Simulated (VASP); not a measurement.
# LaHfO (P3m1) in VASP: relaxation of cell and atoms with PBE

Aim: the relaxation of cell and atoms of LaHfO with PBE.

All numbers are computed with VASP 6.6.1; they aren't measurements. Logs are shortened: lines on timing, memory, paths and dates and some standing lists are left out, and cuts for length are marked.

### Step 1. The cell of the first run

Symmetry: P3m1, No. 156, trigonal system. The conventional cell has a = 4.314 Å, b = 4.314 Å, c = 4.349 Å, α = 90.00°, β = 90.00°, γ = 120.00°. La (site symmetry 3m) has 2 O at 1.92 to 2.43 Å within 2.5 Å. Hf (site symmetry 3m) has 3 La at 2.71 Å and 3 O at 2.84 Å within 3.6 Å. O (site symmetry 3m) has 2 La at 1.92 to 2.43 Å within 2.5 Å.

The cell was built from a structure type or drawn by symmetry, and may not be a known phase.

### Step 2. Relaxation of cell and atoms, PBE

Contents of INCAR:

```
  PREC = Accurate
  ENCUT = 600
  EDIFF = 1E-7
  ISMEAR = 0
  SIGMA = 0.2
  LREAL = F
  LASPH = T
  NELM = 100
  ALGO = Normal
  ISIF = 3
  LWAVE = F
  LCHARG = F
  GGA = PE
  IBRION = 2
  NSW = 36
  EDIFFG = -0.08
```

Contents of KPOINTS:

```
Automatic mesh
0
Gamma
  5 5 5
```

Contents of POSCAR:

```
LaHfO
1.0
    4.3137013600      0.0000000000      0.0000000000
   -2.1568506800      3.7357749600      0.0000000000
    0.0000000000      0.0000000000      4.3494214300
La Hf O
1 1 1
Direct
    0.6666666700      0.3333333300      0.7040687500
    0.3333333300      0.6666666700      0.9512853900
    0.6666666700      0.3333333300      0.2634817400
```

Potentials or basis: VASP PAW PBE potentials, release 64 (La, Hf_pv, O).

Run with:

```sh
$ cat potpaw_PBE.64/La/POTCAR potpaw_PBE.64/Hf_pv/POTCAR potpaw_PBE.64/O/POTCAR > POTCAR
$ mpirun -np 1 vasp_std > vasp.out
```

OUTCAR:

```text
PREC = Accurate
   ENCUT = 600
   EDIFF = 1E-7
   ISMEAR = 0
   LREAL = F
   LASPH = T
   NELM = 100
   ISIF = 3
   GGA = PE
   IBRION = 2
   NSW = 36
   EDIFFG = -0.08

 ion  position               nearest neighbor table
   1  0.667  0.333  0.704-   3 1.92   3 2.43   2 2.71   2 2.71   2 2.71
   2  0.333  0.667  0.951-   1 2.71   1 2.71   1 2.71   3 2.84   3 2.84   3 2.84
   3  0.667  0.333  0.263-   1 1.92   1 2.43   2 2.84   2 2.84   2 2.84

  LATTYP: Found a hexagonal cell.
 ALAT       =     4.3137013600
 C/A-ratio  =     1.0082806080

  Lattice vectors:

 A1 = (   4.3137013600,   0.0000000000,   0.0000000000)
 A2 = (  -2.1568506800,   3.7357749600,   0.0000000000)
 A3 = (   0.0000000000,   0.0000000000,   4.3494214300)

Analysis of symmetry for initial positions (statically):
=====================================================================
 Subroutine PRICEL returns:
 Original cell was already a primitive cell.

 Routine SETGRP: Setting up the symmetry group for a
 hexagonal supercell.

 Subroutine GETGRP returns: Found  6 space group operations
 (whereof  6 operations were pure point group operations)
 out of a pool of 24 trial point group operations.

The static configuration has the point symmetry C_3v.

Analysis of symmetry for dynamics (positions and initial velocities):
=====================================================================
 Subroutine PRICEL returns:
 Original cell was already a primitive cell.

 Routine SETGRP: Setting up the symmetry group for a
 hexagonal supercell.

 Subroutine GETGRP returns: Found  6 space group operations
 (whereof  6 operations were pure point group operations)
 out of a pool of 24 trial point group operations.

The dynamic configuration has the point symmetry C_3v.

 Subroutine INISYM returns: Found  6 space group operations
 (whereof  6 operations are pure point group operations),
 and found     1 'primitive' translations

----------------------------------------------------------------------------------------

                                     Primitive cell

  volume of cell :      70.0910

  direct lattice vectors                    reciprocal lattice vectors
     4.313701360  0.000000000  0.000000000     0.231819479  0.133841038  0.000000000
    -2.156850680  3.735774960  0.000000000     0.000000000  0.267682077  0.000000000
     0.000000000  0.000000000  4.349421430     0.000000000  0.000000000  0.229915637

  length of vectors
     4.313701360  4.313701358  4.349421430     0.267682077  0.267682077  0.229915637

  position of ions in fractional coordinates (direct lattice)
     0.666666670  0.333333330  0.704068750
     0.333333330  0.666666670  0.951285390
     0.666666670  0.333333330  0.263481740

  ion indices of the primitive-cell ions
   primitive index   ion index
                 1           1
                 2           2
                 3           3

----------------------------------------------------------------------------------------

 KPOINTS: Automatic mesh

Automatic generation of k-mesh.
 Grid dimensions read from file:
 generate k-points for:    5    5    5

 Generating k-lattice:

  Cartesian coordinates                     Fractional coordinates (reciprocal lattice)
     0.046363896  0.026768208  0.000000000     0.200000000 -0.000000000  0.000000000
     0.000000000  0.053536415  0.000000000     0.000000000  0.200000000  0.000000000
     0.000000000  0.000000000  0.045983127     0.000000000  0.000000000  0.200000000

  Length of vectors
     0.053536415  0.053536415  0.045983127

  Shift w.r.t. Gamma in fractional coordinates (k-lattice)
     0.000000000  0.000000000  0.000000000

 Subroutine IBZKPT returns following result:
 ===========================================

 Found     19 irreducible k-points:

 Following reciprocal coordinates:
            Coordinates               Weight
  0.000000  0.000000  0.000000      1.000000
  0.200000  0.000000  0.000000      6.000000
  0.400000  0.000000  0.000000      6.000000
  0.200000  0.200000  0.000000      6.000000
  0.400000  0.200000  0.000000      6.000000
  0.000000  0.000000  0.200000      2.000000
[... 11 lines left out ...]
  0.200000  0.200000  0.400000     12.000000
  0.400000  0.200000  0.400000     12.000000
   k-points           NKPTS =     19   k-points in BZ     NKDIM =     19   number of bands    NBANDS=     17
   number of dos      NEDOS =    301   number of ions     NIONS =      3
   total plane-waves  NPLWV =  46656
   dimension x,y,z NGX =    36 NGY =   36 NGZ =   36
   dimension x,y,z NGXF=    72 NGYF=   72 NGZF=   72
   ions per type =               1   1   1
   NGX,Y,Z   is equivalent  to a cutoff of  13.87, 13.87, 13.76 a.u.
   NGXF,Y,Z  is equivalent  to a cutoff of  27.75, 27.75, 27.52 a.u.
 SYSTEM =  unknown system
   PREC   = accura    normal or accurate (medium, high low for compatibility)
   ISTART =      0    job   : 0-new  1-cont  2-samecut
   ICHARG =      2    charge: 1-file 2-atom 10-const
   ISPIN  =      1    spin polarized calculation?
   LNONCOLLINEAR =      F non collinear calculations
   LSORBIT =      F    spin-orbit coupling
   LASPH  =      T    aspherical Exc in radial PAW
   ENCUT  =  600.0 eV  44.10 Ry    6.64 a.u.   8.62  8.62  8.69*2*pi/ulx,y,z
   NELM   =    100;   NELMIN=  2; NELMDL= -5     # of ELM steps
   EDIFF  = 0.1E-06   stopping-criterion for ELM
   LREAL  =      F    real-space projection
   EDIFFG = -.8E-01   stopping-criterion for IOM
   NSW    =     36    number of steps for IOM
   IBRION =      2    ionic relax: 0-MD 1-quasi-New 2-CG
   NFREE  =      1    steps in history (QN), initial steepest desc. (CG)
   ISIF   =      3    stress and relaxation
   ISYM   =      2    0-nonsym 1-usesym 2-fastsym
   POTIM  = 0.5000    time-step for ionic-motion
   TEBEG  =    0.0;   TEEND  =   0.0 temperature during run
   PSTRESS=    0.0 pullay stress
   NELECT =      27.0000    total number of electrons
   NUPDOWN=      -1.0000    fix difference up-down
   EMIN   =  10.00;   EMAX   =-10.00  energy-range for DOS
   EFERMI =   0.00;   METHOD = LEGACY
   ISMEAR =     0;   SIGMA  =   0.20  broadening in eV -4-tet -1-fermi 0-gaus
   EFERMI_NEDOS =   21; number of points for ismear=-14 and -15
   IALGO  =     38    algorithm
   IMIX   =      4    mixing-type and parameters
     AMIX     =   0.40;   BMIX     =  1.00
     AMIX_MAG =   1.60;   BMIX_MAG =  1.00
  volume/ion in A,a.u.               =      23.36       157.67
  Fermi-wavevector in a.u.,A,eV,Ry     =   1.191174  2.250993 19.305256  1.418896
  Thomas-Fermi vector in A             =   2.327242
   LORBIT       =      0    0 simple, 1 ext, 2 COOP (PROOUT), +10 PAW based schemes
   GGA     = PE    functional components
   LHFCALC =     F    Hartree Fock is set to
   AEXX    =    0.0000 exact exchange contribution
   IVDW    =     0    specifies the selected vdW correction
   LEPSILON=     F    determine dielectric tensor
   LRPA    =     F    only Hartree local field effects (RPA)
 conjugate gradient relaxation of ions
 non-spin polarized calculation
 Gauss-broadening in eV      SIGMA  =   0.20
  energy-cutoff  :      600.00
  volume of cell :       70.09
 maximum number of plane-waves:      2399
 NGX is ok and might be reduce to    36
   NGX = 17   NGY = 17   NGZ = 17

--------------------------------------- Ionic step        1  -------------------------------------------

 number of electron      26.9999998 magnetization

 Free energy of the ion-electron system (eV)
  ---------------------------------------------------
  ext. energy  EPLUGINS =         0.00000000
  ---------------------------------------------------
  free energy    TOTEN  =       -18.47721863 eV

  energy without entropy =      -18.39526084  energy(sigma->0) =      -18.43623973

------------------------ aborting loop because EDIFF is reached ----------------------------------------

  FORCE on cell =-STRESS in cart. coord.  units (eV):
  Direction    XX          YY          ZZ          XY          YZ          ZX
  --------------------------------------------------------------------------------------
  -------------------------------------------------------------------------------------
  Total        2.3807125      2.3807125     11.2783761      0.0000000     -0.0000000      0.0000000
  in kB       54.4195890     54.4195890    257.8071060      0.0000000     -0.0000000      0.0000000
  external PRESSURE =     122.2154280 kB  Pullay stress =       0.0000000 kB
[... 92 lines left out ...]
  FREE ENERGIE OF THE ION-ELECTRON SYSTEM (eV)
  ---------------------------------------------------
  free  energy   TOTEN  =       -19.6787472712 eV

  energy  without entropy=      -19.5662073573  energy(sigma->0) =      -19.62247731

 E-fermi :   5.7265     XC(G=0):  -9.8220

 val. band max:        5.7078007371   @ k =   0.4000   0.2000   0.4000
 cond. band min:       5.7437956677   @ k =   0.0000   0.4000   0.2000
 fundamental gap:      0.0359949306
 Fermi energy:         5.7264969980

 k-point     1 :       0.0000    0.0000    0.0000
  band No.  band energies     occupation
      1     -26.4838      2.00000
      2     -26.2102      2.00000
      3     -26.2102      2.00000
      4     -25.9649      2.00000
      5     -14.0889      2.00000
      6     -10.4609      2.00000
[... 9 lines left out ...]
     16       7.1063      0.00000
     17       7.1063      0.00000
[... 343 lines left out ...]
      1     -26.4530      2.00000
      2     -26.2329      2.00000
      3     -26.2234      2.00000
      4     -25.9622      2.00000
      5     -14.6715      2.00000
      6     -10.3648      2.00000
[... 9 lines left out ...]
     16       6.7120      0.00000
     17       7.9571      0.00000

[... ionic steps 4 to 16 ...]

--------------------------------------- Ionic step       17  -------------------------------------------

 number of electron      26.9999999 magnetization

------------------------ aborting loop because EDIFF is reached ----------------------------------------

  FORCE on cell =-STRESS in cart. coord.  units (eV):
  Direction    XX          YY          ZZ          XY          YZ          ZX
  --------------------------------------------------------------------------------------
  -------------------------------------------------------------------------------------
  Total       -0.1011579     -0.1011579     -0.0730139      0.0000000      0.0000000      0.0000000
  in kB       -2.5026898     -2.5026898     -1.8063944      0.0000000      0.0000000      0.0000000
  external PRESSURE =      -2.2705913 kB  Pullay stress =       0.0000000 kB
[... 59 lines left out ...]
  energy  without entropy=      -24.6327499387  energy(sigma->0) =      -24.65957954

--------------------------------------- Ionic step       19  -------------------------------------------

 number of electron      27.0000001 magnetization

 Free energy of the ion-electron system (eV)
  ---------------------------------------------------
  ext. energy  EPLUGINS =         0.00000000
  ---------------------------------------------------
  free energy    TOTEN  =       -24.68724293 eV

  energy without entropy =      -24.63338289  energy(sigma->0) =      -24.66031291

 E-fermi :   7.3214     XC(G=0): -10.4876

 val. band max:        7.1229397324   @ k =   0.4000   0.0000   0.0000
 cond. band min:       7.3508856115   @ k =   0.4000   0.2000   0.0000
 fundamental gap:      0.2279458791
 Fermi energy:         7.3214407314

 k-point     1 :       0.0000    0.0000    0.0000
  band No.  band energies     occupation
      1     -25.3958      2.00000
      2     -24.4448      2.00000
      3     -24.4448      2.00000
      4     -24.3113      2.00000
      5     -13.6174      2.00000
      6      -9.3692      2.00000
[... 9 lines left out ...]
     16       8.5319      0.00000
     17       8.7021      0.00000
[... 388 lines left out ...]
  FREE ENERGIE OF THE ION-ELECTRON SYSTEM (eV)
  ---------------------------------------------------
  free  energy   TOTEN  =       -24.6872429252 eV

  energy  without entropy=      -24.6333828892  energy(sigma->0) =      -24.66031291

 reached required accuracy - stopping structural energy minimisation
```

It took 4.2 min on 1 thread of Intel Xeon 6975P-C (Granite Rapids), shared host; peak memory 0.24 GiB.

Results:

| Item | Value |
| --- | --- |
| Free energy | -24.6872 eV |
| Relaxed volume | 21.50 Å³/atom |
| Relaxed cell | a = 3.620 Å, b = 3.620 Å, c = 5.684 Å, α = 90.00°, β = 90.00°, γ = 120.00° |
| Space group after relaxing (to 0.1 Å) | P-6m2 (No. 187) |
| Energy gained by relaxing | 2070.0 meV/atom |
| Ionic steps | 19 |
| Pressure after relaxing | 0.1 GPa |
| Largest force after relaxing | 0.073 eV/Å |
| Band gap on the k mesh | zero (an odd number of electrons rules out a gap without spin polarisation) |

Forces in eV/Å, atoms in the order of the input:
```
La   0.000  0.000 -0.073
Hf   0.000  0.000  0.044
O    0.000  0.000  0.029
```

Stress tensor (GPa, compression positive):
```
0.01 0.00 0.00
0.00 0.01 0.00
0.00 0.00 0.21
```

The path:
```csv
step,energy change (eV),largest force (eV/Å),pressure (GPa),volume (Å³)
1,0.0000,4.9738,12.22,70.09
2,-1.1632,3.3056,-6.16,89.26
3,-1.2015,3.4322,-4.23,83.84
4,-2.2577,3.2638,-4.53,81.32
5,-4.2424,1.9356,-3.91,74.06
6,-4.7069,1.9439,-3.79,70.04
7,-4.7675,2.4560,-2.96,68.33
8,-5.3315,2.2330,-3.14,66.39
9,-6.0081,1.4383,2.49,62.19
10,-6.0337,1.0464,7.54,60.28
11,-6.0466,1.1621,5.95,60.83
12,-6.1791,0.6238,0.17,64.49
13,-6.1870,0.4669,-1.31,65.60
14,-6.2025,0.2270,-0.50,65.07
15,-6.2067,0.1046,0.16,64.61
16,-6.2087,0.1035,-0.04,64.70
17,-6.2092,0.1023,-0.23,64.76
18,-6.2092,0.1020,-0.27,64.77
19,-6.2100,0.0725,0.07,64.51
```

Final structure:
```cif
data_structure
_symmetry_space_group_name_H-M 'P 1'
_symmetry_Int_Tables_number 1
_cell_length_a 3.6202
_cell_length_b 3.6202
_cell_length_c 5.6838
_cell_angle_alpha 90.000
_cell_angle_beta 90.000
_cell_angle_gamma 120.000
_cell_volume 64.51
loop_
_atom_site_label
_atom_site_type_symbol
_atom_site_fract_x
_atom_site_fract_y
_atom_site_fract_z
_atom_site_occupancy
La1 La 0.66667 0.33333 0.64191 1
Hf1 Hf 0.33333 0.66667 0.13898 1
O1 O 0.66667 0.33333 0.13795 1
```

Caveat: a cell axis changed by over 15 % at a fixed basis, so the end point is rough; spin-orbit coupling is left out, which moves the levels of the heavy elements; an odd number of electrons without spin polarisation forces a metal; a magnetic or distorted state may lie lower; the relaxation stopped at a loose force limit of 0.08 eV/Å, so its end isn't a converged minimum.
